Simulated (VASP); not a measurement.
**KMgF3: single point with PBE**

Crystal: KMgF3.

```
K Mg F
1.0
     4.05419    0.00000    0.00000
     0.00000    4.05419    0.00000
     0.00000    0.00000    4.05419
K Mg F
1 1 3
Cartesian
  2.0271 2.0271 2.0271
  0.0000 0.0000 0.0000
  2.0271 0.0000 0.0000
  0.0000 2.0271 0.0000
  0.0000 0.0000 2.0271
```

```
Program                : VASP 6.6.1
Task                   : single point
Functional             : PBE
Potentials or basis    : VASP PAW PBE potentials, release 64 (K_sv, Mg, F)
Cutoff                 : 520 eV
k mesh                 : 6 × 6 × 6
Occupations            : fermi-dirac, width 0.02 eV
Spin                   : no spin polarisation
Dipole correction      : no
Further INCAR settings : ALGO = Normal; EDIFF = 1e-06; NBANDS = 24
```

```json
{"Pressure": "-0.4 GPa", "Band gap on the k mesh": "6.93 eV (least direct gap 7.25 eV)"}
```

Levels at points of the mesh, in eV from the valence-band top:
| k point | band 14 | band 15 | band 16 | band 17 | band 18 | band 19 |
| --- | --- | --- | --- | --- | --- | --- |
| (0.00, 0.00, 0.00) | -0.32 | -0.32 | -0.32 | 6.93 | 10.01 | 10.01 |
| (0.50, 0.00, 0.00) | -0.79 | -0.50 | -0.50 | 9.80 | 9.93 | 10.98 |
| (0.50, 0.50, 0.00) | -0.85 | -0.85 | -0.02 | 10.61 | 11.44 | 12.16 |
| (0.50, 0.50, 0.50) | 0.00 | 0.00 | 0.00 | 10.24 | 10.24 | 10.24 |

Wall time 28 s on 1 thread of Intel(R) Xeon(R) Platinum 8259CL CPU @ 2.50GHz (Skylake/Cascade Lake), on a shared host, peak memory 0.18 GiB.

A k mesh can miss the band edges. Expect the measured gap to be larger: semilocal functionals such as PBE lack the derivative discontinuity.
